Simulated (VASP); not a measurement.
# Ca3Y2 (P6/mmm) in VASP: single point with PBE

Aim: the single point of Ca3Y2 with PBE.

Everything below comes from runs of VASP 6.6.1. Logs are shortened: lines on timing, memory, paths and dates and some standing lists are left out, and cuts for length are marked.

### Step 1. The cell of the first run

It takes space group P6/mmm (No. 191, hexagonal). Conventional cell: a = 7.105 Å, b = 7.105 Å, c = 6.118 Å, α = 90.00°, β = 90.00°, γ = 120.00°. Ca (site symmetry mmm) has 4 Ca at 3.55 Å and 4 Y at 3.68 Å within 4.7 Å. Within 4.8 Å of Y (site symmetry -6m2) lie 6 Ca at 3.68 Å and 3 Y at 4.10 Å.

The cell was generated, and may not be a known phase.

### Step 2. Single point, PBE

Input file INCAR:

```
PREC = Accurate
ENCUT = 500
EDIFF = 1E-6
ISMEAR = 0
SIGMA = 0.2
LREAL = False
LASPH = True
NELM = 120
ALGO = Normal
ISIF = 2
LWAVE = False
LCHARG = False
GGA = PE
NBANDS = 34
GGA_COMPAT = False
```

Input file KPOINTS:

```
Automatic mesh
0
Gamma
  4 4 3
```

Input file POSCAR:

```
Ca3Y2
1.0
    7.1052695049      0.0000000000      0.0000000000
   -3.5526347525      6.1533438920      0.0000000000
    0.0000000000      0.0000000000      6.1184664029
Ca Y
3 2
Direct
    0.5000000000      0.0000000000      0.5000000000
    0.0000000000      0.5000000000      0.5000000000
    0.5000000000      0.5000000000      0.5000000000
    0.3333333333      0.6666666667      0.0000000000
    0.6666666667      0.3333333333      0.0000000000
```

Potentials or basis: VASP PAW PBE potentials, release 64 (Ca_sv, Y_sv).

The run is started by

```
$ cat potpaw_PBE.64/Ca_sv/POTCAR potpaw_PBE.64/Y_sv/POTCAR > POTCAR
$ mpirun -np 1 vasp_std > vasp.out
```

OUTCAR:

```text
PREC = Accurate
   ENCUT = 500
   EDIFF = 1E-6
   ISMEAR = 0
   LREAL = False
   LASPH = True
   NELM = 120
   ISIF = 2
   GGA = PE

 ion  position               nearest neighbor table
   1  0.500  0.000  0.500-   4 3.68   5 3.68   4 3.68   5 3.68
   2  0.000  0.500  0.500-   4 3.68   5 3.68   4 3.68   5 3.68
   3  0.500  0.500  0.500-   4 3.68   5 3.68   4 3.68   5 3.68
   4  0.333  0.667  0.000-   2 3.68   2 3.68   1 3.68   1 3.68   3 3.68   3 3.68   5 4.10   5 4.10
                             5 4.10
   5  0.667  0.333  0.000-   2 3.68   2 3.68   1 3.68   1 3.68   3 3.68   3 3.68   4 4.10   4 4.10
                             4 4.10

  LATTYP: Found a hexagonal cell.
 ALAT       =     7.1052695049
 C/A-ratio  =     0.8611167245

  Lattice vectors:

 A1 = (   7.1052695049,   0.0000000000,   0.0000000000)
 A2 = (  -3.5526347525,   6.1533438920,   0.0000000000)
 A3 = (   0.0000000000,   0.0000000000,   6.1184664029)

Analysis of symmetry for initial positions (statically):
=====================================================================
 Subroutine PRICEL returns:
 Original cell was already a primitive cell.

 Routine SETGRP: Setting up the symmetry group for a
 hexagonal supercell.

 Subroutine GETGRP returns: Found 24 space group operations
 (whereof 24 operations were pure point group operations)
 out of a pool of 24 trial point group operations.

The static configuration has the point symmetry D_6h.

Analysis of symmetry for dynamics (positions and initial velocities):
=====================================================================
 Subroutine PRICEL returns:
 Original cell was already a primitive cell.

 Routine SETGRP: Setting up the symmetry group for a
 hexagonal supercell.

 Subroutine GETGRP returns: Found 24 space group operations
 (whereof 24 operations were pure point group operations)
 out of a pool of 24 trial point group operations.

The dynamic configuration has the point symmetry D_6h.

 Subroutine INISYM returns: Found 24 space group operations
 (whereof 24 operations are pure point group operations),
 and found     1 'primitive' translations

----------------------------------------------------------------------------------------

                                     Primitive cell

  volume of cell :     267.5065

  direct lattice vectors                    reciprocal lattice vectors
     7.105269505  0.000000000  0.000000000     0.140740615  0.081256632  0.000000000
    -3.552634752  6.153343892  0.000000000     0.000000000  0.162513264  0.000000000
[... 77 lines left out ...]
   NSW    =      0    number of steps for IOM
   IBRION =     -1    ionic relax: 0-MD 1-quasi-New 2-CG
   NFREE  =      0    steps in history (QN), initial steepest desc. (CG)
   ISIF   =      2    stress and relaxation
   ISYM   =      2    0-nonsym 1-usesym 2-fastsym
   POTIM  = 0.5000    time-step for ionic-motion
   TEBEG  =    0.0;   TEEND  =   0.0 temperature during run
   PSTRESS=    0.0 pullay stress
   NELECT =      52.0000    total number of electrons
   NUPDOWN=      -1.0000    fix difference up-down
   EMIN   =  10.00;   EMAX   =-10.00  energy-range for DOS
   EFERMI =   0.00;   METHOD = LEGACY
   ISMEAR =     0;   SIGMA  =   0.20  broadening in eV -4-tet -1-fermi 0-gaus
   EFERMI_NEDOS =   21; number of points for ismear=-14 and -15
   IALGO  =     38    algorithm
   IMIX   =      4    mixing-type and parameters
     AMIX     =   0.40;   BMIX     =  1.00
     AMIX_MAG =   1.60;   BMIX_MAG =  1.00
  volume/ion in A,a.u.               =      53.50       361.04
  Fermi-wavevector in a.u.,A,eV,Ry     =   0.948341  1.792105 12.236407  0.899351
  Thomas-Fermi vector in A             =   2.076520
   LORBIT       =      0    0 simple, 1 ext, 2 COOP (PROOUT), +10 PAW based schemes
   GGA     = PE    functional components
   LHFCALC =     F    Hartree Fock is set to
   AEXX    =    0.0000 exact exchange contribution
   IVDW    =     0    specifies the selected vdW correction
   LEPSILON=     F    determine dielectric tensor
   LRPA    =     F    only Hartree local field effects (RPA)
 non-spin polarized calculation
 Gauss-broadening in eV      SIGMA  =   0.20
  energy-cutoff  :      500.00
  volume of cell :      267.51
 maximum number of plane-waves:      6814
 NGX is ok and might be reduce to    54

 number of electron      52.0000003 magnetization

 Free energy of the ion-electron system (eV)
  ---------------------------------------------------
  ext. energy  EPLUGINS =         0.00000000
  ---------------------------------------------------
  free energy    TOTEN  =       -14.75217161 eV

  energy without entropy =      -14.55016165  energy(sigma->0) =      -14.65116663

 E-fermi :   0.8781     XC(G=0):  -7.0326

 val. band max:        0.8719761477   @ k =   0.5000   0.0000   0.0000
 cond. band min:       0.9882270363   @ k =   0.5000   0.0000   0.3333
 fundamental gap:      0.1162508887
 Fermi energy:         0.8780771248

 k-point     1 :       0.0000    0.0000    0.0000
  band No.  band energies     occupation
      1     -42.9533      2.00000
      2     -42.9483      2.00000
      3     -41.0329      2.00000
      4     -41.0091      2.00000
      5     -41.0091      2.00000
      6     -22.9215      2.00000
[... 285 lines left out ...]
     33       1.8241      0.00000
     34       2.2096      0.00000

------------------------ aborting loop because EDIFF is reached ----------------------------------------

  FORCE on cell =-STRESS in cart. coord.  units (eV):
  Direction    XX          YY          ZZ          XY          YZ          ZX
  --------------------------------------------------------------------------------------
  -------------------------------------------------------------------------------------
  Total        0.0284071      0.0284071     -0.1063683     -0.0000000     -0.0000000      0.0000000
  in kB        0.1701386      0.1701386     -0.6370718     -0.0000000     -0.0000000      0.0000000
  external PRESSURE =      -0.0989316 kB  Pullay stress =       0.0000000 kB

 VOLUME and BASIS-vectors are now :
 -----------------------------------------------------------------------------
  energy-cutoff  :      500.00
  volume of cell :      267.51
      direct lattice vectors                 reciprocal lattice vectors
     7.105269505  0.000000000  0.000000000     0.140740615  0.081256632  0.000000000
    -3.552634752  6.153343892  0.000000000     0.000000000  0.162513264  0.000000000
     0.000000000  0.000000000  6.118466403     0.000000000  0.000000000  0.163439649

 POSITION                                       TOTAL-FORCE (eV/Angst)
 -----------------------------------------------------------------------------------
      3.55263      0.00000      3.05923        -0.000000      0.000000      0.000000
     -1.77632      3.07667      3.05923        -0.000000      0.000000      0.000000
      1.77632      3.07667      3.05923        -0.000000      0.000000      0.000000
     -0.00000      4.10223      0.00000         0.000000      0.000000      0.000000
      3.55263      2.05111      0.00000        -0.000000      0.000000      0.000000
 -----------------------------------------------------------------------------------
    total drift:                                0.000000      0.000000      0.000000

  FREE ENERGIE OF THE ION-ELECTRON SYSTEM (eV)
  ---------------------------------------------------
  free  energy   TOTEN  =       -14.7521716144 eV

  energy  without entropy=      -14.5501616511  energy(sigma->0) =      -14.65116663
```

OSZICAR:

```text
N       E                     dE             d eps       ncg     rms          rms(c)
DAV:   1     0.399906399360E+03    0.39991E+03   -0.24682E+04   584   0.131E+03
DAV:   2     0.169384263708E+02   -0.38297E+03   -0.37679E+03   582   0.378E+02
DAV:   3    -0.125630186758E+02   -0.29501E+02   -0.28923E+02   942   0.666E+01
DAV:   4    -0.165107327654E+02   -0.39477E+01   -0.39159E+01   888   0.241E+01
DAV:   5    -0.167681311349E+02   -0.25740E+00   -0.25638E+00   856   0.528E+00    0.204E+01
DAV:   6    -0.147657991015E+02    0.20023E+01   -0.14331E+01   752   0.890E+00    0.163E+01
DAV:   7    -0.147709796710E+02   -0.51806E-02   -0.13969E+00   808   0.344E+00    0.100E+01
DAV:   8    -0.147598367253E+02    0.11143E-01   -0.39760E-01   784   0.270E+00    0.154E+00
DAV:   9    -0.147517314206E+02    0.81053E-02   -0.10928E-01   768   0.103E+00    0.509E-01
DAV:  10    -0.147523132578E+02   -0.58184E-03   -0.52686E-03   840   0.237E-01    0.327E-01
DAV:  11    -0.147521793028E+02    0.13396E-03   -0.33389E-03   744   0.237E-01    0.122E-01
DAV:  12    -0.147521776851E+02    0.16177E-05   -0.32850E-04   816   0.644E-02    0.575E-02
DAV:  13    -0.147521731223E+02    0.45628E-05   -0.28298E-05   832   0.248E-02    0.352E-02
DAV:  14    -0.147521712953E+02    0.18270E-05   -0.40499E-05   808   0.219E-02    0.699E-03
DAV:  15    -0.147521716144E+02   -0.31914E-06   -0.39954E-06   632   0.495E-03
   1 F= -.14752172E+02 E0= -.14651167E+02  d E =-.202010E+00
```

It took 1.9 min on 1 thread of Intel Xeon 8481C, shared host; peak memory 0.38 GiB.

Results:

| Property | Result |
| --- | --- |
| Free energy | -14.7522 eV |
| Pressure | 0.0 GPa |
| Band gap on the k mesh | zero (bands 26 and 27 overlap by 0.44 eV) |

The gap in the log of VASP goes by the Fermi energy; the results here count the filled bands.